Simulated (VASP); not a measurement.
Here is a VASP 6.6.1 calculation.

The input INCAR:

```
  ALGO = Normal
  EDIFF = 1E-6
  ENCUT = 520
  GGA = PE
  ISIF = 2
  ISMEAR = -1
  LASPH = True
  LCHARG = True
  LELF = True
  LREAL = Auto
  LVHAR = True
  LWAVE = False
  NBANDS = 154
  NELECT = 266.0
  NELM = 60
  PREC = Accurate
  SIGMA = 0.01
```

Contents of KPOINTS:

```
Automatic mesh
0
Gamma
  1 1 1
  0.25 0.25 0.25
```

File POSCAR:

```
LiGa12O18
1.0
    0.0000000000      9.2496621800      0.0000000000
   -1.3977182400      0.0000000000      5.7085775500
    6.2279771500     -1.5416103600      0.0067278600
Ga O Li
12 18 1
Direct
    0.1161901180      0.6519203289      0.6846524693
    0.2250484736      0.3070267479      0.3131753439
    0.3078566220      0.1993131712      0.8263111008
    0.0262372335      0.7727488718      0.1449403508
    0.4440750829      0.6842543450      0.6768879650
    0.5545435088      0.3040410948      0.3165690458
    0.6317337085      0.2031248175      0.8108413279
    0.3673338906      0.7871651161      0.1811705492
    0.7723516338      0.6856327370      0.6756011272
    0.8811079480      0.3206760304      0.3128798790
    0.9690882392      0.2062236806      0.8488771671
    0.6947088621      0.7907565344      0.1722687489
    0.1747983238      0.7287050121      0.0011782778
    0.1684357133      0.2561021019      0.9941185444
    0.2740809409      0.4218135270      0.6457877676
    0.0519999452      0.5667390933      0.3425955999
    0.0488572096      0.0981476523      0.2887270972
    0.2662752621      0.8883596798      0.6617075543
    0.4995417877      0.7377217857      0.0002937063
    0.5004575870      0.2519368391      0.9930373164
    0.6077880299      0.4335214620      0.6467308338
    0.3906036207      0.5569864714      0.3464004601
    0.3901230716      0.1006349530      0.3266367651
    0.6065421690      0.8895284702      0.6648094667
    0.8290647014      0.7302362157     -0.0056581007
    0.8228774500      0.2582464279      0.9938136563
    0.9509987937      0.4109916626      0.6500167624
    0.7260217361      0.5647204045      0.3480716062
    0.7244966885      0.1025851258      0.3278685924
    0.9484831364      0.8859754304      0.6910887621
    1.0488525016      1.0003122354      0.5260261202
```

Potentials or basis: VASP PAW PBE potentials, release 64 (Ga_d, O, Li_sv).

The run is started by

```sh
$ cat potpaw_PBE.64/Ga_d/POTCAR potpaw_PBE.64/O/POTCAR potpaw_PBE.64/Li_sv/POTCAR > POTCAR
$ mpirun -np 1 vasp_std > vasp.out
```

(1) What does it give for the largest force?

## Answers

(1) 0.532 eV/Å.

Caveat: the k points lie up to 1.10 Å⁻¹ apart, too coarse for converged energies, forces and pressures; the cell carries a net charge on a neutralising background, which shifts energy and pressure.

Run time: a run of the PBE single point behind this (31 atoms in its input) took 4.5 min of wall time on one MPI rank of Intel Xeon Platinum 8259CL (Skylake/Cascade Lake). The host was shared, so the time is rough.
